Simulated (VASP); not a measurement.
Here is a VASP 6.6.1 calculation.

File INCAR:

```
PREC = Accurate
ENCUT = 600
EDIFF = 1E-6
ISMEAR = 0
SIGMA = 0.1
LREAL = False
LASPH = True
NELM = 200
ALGO = Normal
ISIF = 2
LWAVE = False
LCHARG = False
GGA = PE
NBANDS = 32
GGA_COMPAT = False
LMAXMIX = 6
```

KPOINTS

```
regular mesh
0
Gamma
  10 10 8
```

Contents of POSCAR:

```
NdAgO4
1.0
    2.6287885857     -3.0038575276      0.0000000000
    2.6287885857      3.0038575276      0.0000000000
    0.0000000000      0.0000000000      5.0760287896
Nd Ag O
1 1 4
Direct
    0.0000000000      0.0000000000      0.0000000000
    0.5000000000      0.5000000000      0.5000000000
    0.6198294603      0.3801705397      0.0000000000
    0.3801705397      0.6198294603      0.0000000000
    0.5000000000      0.0000000000      0.5000000000
    0.0000000000      0.5000000000      0.5000000000
```

Potentials or basis: VASP PAW PBE potentials, release 64 (Nd_3, Ag, O), 4f in core.

Command:

```bash
$ cat potpaw_PBE.64/Nd_3/POTCAR potpaw_PBE.64/Ag/POTCAR potpaw_PBE.64/O/POTCAR > POTCAR
$ mpirun -np 1 vasp_std > vasp.out
```

Predict the band gap on the k mesh.

zero (bands 23 and 24 overlap by 0.70 eV).

Estimate the pressure.

0.0 GPa.

What does it give for the largest force?

0.182 eV/Å.

Stress tensor (GPa, compression positive):
```
-0.27  0.00  0.00
 0.00  0.45  0.00
 0.00  0.00 -0.26
```

Caveat: spin-orbit coupling is left out, which moves the levels of the heavy elements; the 4f electrons are frozen in the core, so they carry no moment and show no levels; the run has no spin polarisation. Spin polarisation is off, so any magnetic state and its effect on volume and gap are missing.

The PBE single point behind this (6 atoms in its input) took 7.5 min of wall time on one MPI rank of AMD EPYC 7R13 (Zen 3). The host was shared with other jobs.
